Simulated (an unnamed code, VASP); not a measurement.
Na3B: VASP beside the unnamed code

File INCAR:

```
SYSTEM = Na3B
  PREC = Accurate
  ENCUT = 520
  EDIFF = 1E-6
  ISMEAR = 0
  SIGMA = 0.2
  LREAL = .FALSE.
  LASPH = .TRUE.
  NELM = 60
  ALGO = Normal
  ISIF = 2
  LWAVE = .FALSE.
  LCHARG = .FALSE.
  GGA = PE
  NBANDS = 34
```

The input KPOINTS:

```
regular mesh
0
G
  6 6 2
  0 0 0
```

POSCAR

```
Na3B
1.0
    4.9971116096      0.0000000000      0.0000000000
   -2.4985558048      4.3276255995      0.0000000000
    0.0000000000      0.0000000000     10.5233127637
Na B
6 2
Direct
    0.3333333333      0.6666666667      0.5000000000
    0.3333333333      0.6666666667      1.0000000000
    0.6666666667      0.3333333333      0.0000000000
    0.6666666667      0.3333333333      0.5000000000
    1.0000000000      0.0000000000      0.2500000000
    1.0000000000      0.0000000000      0.7500000000
    0.0000000000      0.0000000000      0.0000000000
    0.0000000000      0.0000000000      0.5000000000
```

Input for the unnamed code:

```yaml
crystal:
  lattice:
    - [4.9971116096, 0.0, 0.0]
    - [-2.4985558048, 4.3276255995, 0.0]
    - [0.0, 0.0, 10.5233127637]
  atoms:
    - { symbol: Na, position: [0.3333333333, 0.6666666667, 0.5] }
    - { symbol: Na, position: [0.3333333333, 0.6666666667, 1.0] }
    - { symbol: Na, position: [0.6666666667, 0.3333333333, 0.0] }
    - { symbol: Na, position: [0.6666666667, 0.3333333333, 0.5] }
    - { symbol: Na, position: [1.0, 0.0, 0.25] }
    - { symbol: Na, position: [1.0, 0.0, 0.75] }
    - { symbol: B, position: [0.0, 0.0, 0.0] }
    - { symbol: B, position: [0.0, 0.0, 0.5] }
basis:
  ecutwfc: 420
kpoints:
  mp_grid: { grid: [6, 6, 2] }
hamiltonian:
  xc: pbe
scf:
  occupations: { method: gaussian, width: 0.2 }
  lower_state_search: "off"
output:
  forces: true
  stress: true
  eigenvalues: true
```

Alike in both runs: task single point; functional PBE; k mesh 6 × 6 × 2; occupations gaussian, width 0.2 eV; no spin polarisation.

|  | VASP | unnamed code |
| --- | --- | --- |
| version | VASP 6.6.1 | unnamed code |
| potentials or method | VASP PAW PBE potentials, release 64 (Na_pv, B) | scalar-relativistic, plane waves, PAW |
| plane-wave cutoff (eV) | 520 | 420 |
| valence electrons in the cell | 48 | 60 |

|  | VASP | unnamed code | unnamed code less VASP |
| --- | --- | --- | --- |
| gap on the k mesh at the Fermi level (eV) | none | none | - |
| pressure (GPa) | 0.0 | 0.0 | -0.01 |

A gap of «none» marks a metal or a gap that the smearing closes. VASP's potentials hold 48 valence electrons a cell and the unnamed code's 60, so a difference there can come from the potentials and not from the codes.

Cost of the runs:

|  | VASP | unnamed code |
| --- | --- | --- |
| wall time | not given | 2.4 s |
| run on | 1 core | 1 thread |
| processor | Intel Xeon 6975P-C (Granite Rapids) | AMD EPYC 9R14 (Zen 4) |
| launch command | `mpirun -np 1 vasp_std > vasp.out` | `dft run input.yaml --threads 1 --pin off --max-ram 2560MiB --backend cpu --events-out ev --progress --plain --runs-dir out` |

Each run was timed once on a shared host, so it is rough. A run may also have computed things that aren't shown. The unnamed code was a development build.
